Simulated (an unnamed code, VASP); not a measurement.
**Si3GeO8 in VASP and in the unnamed code**

```
Si Ge O
1.0
     5.36095    0.00000    0.00000
     0.00000    5.36095    0.00000
     0.00000    0.00000    7.61755
Si Ge O
3 1 8
Direct
  0.00000 0.00000 0.00000
  0.50000 0.00000 0.23953
  0.00000 0.50000 0.76047
  0.50000 0.50000 0.50000
  0.74946 0.00000 0.11922
  0.24325 0.50000 0.63636
  0.50000 0.24325 0.36364
  0.00000 0.74946 0.88078
  0.50000 0.75675 0.36364
  0.00000 0.25054 0.88078
  0.25054 0.00000 0.11922
  0.75675 0.50000 0.63636
```

Alike in both runs: functional PBE; k mesh 4 × 4 × 4; occupations gaussian, width 0.02 eV; no spin polarisation.

The unnamed code relaxed the structure, and its values are those at the end. VASP's run is a single point on that final structure, the one shown.

```csv
,VASP,unnamed code
version,VASP 6.6.1,unnamed code
potentials or method,"VASP PAW PBE potentials, release 64 (Si, Ge_d, O), cutoff 520 eV","scalar-relativistic, plane waves, PAW"
valence electrons in the cell,74,74
```

```csv
,VASP,unnamed code,unnamed code less VASP
gap on the k mesh at the Fermi level (eV),4.60,4.61,+0.004
least direct gap on the mesh (eV),4.62,4.63,+0.003
pressure (GPa),-0.1,0.0,+0.14
rms of the force components (eV/Å),0.036,0.001,-0.0348
```

The unnamed code's warnings: xc potential rough in thin density.

Time and hardware:

- unnamed code: 29 s of wall time on 1 thread of an AMD EPYC 9R45 (Zen 5), started by `dft run input.yaml --threads 1 --pin off --max-ram 2560MiB --backend cpu --events-out ev --progress --plain --runs-dir out`.

Each run was timed once on a shared host, so it is rough. The unnamed code's time covers its whole relaxation, of 4 steps. The unnamed code was a development build. These times show the scale of the cost.
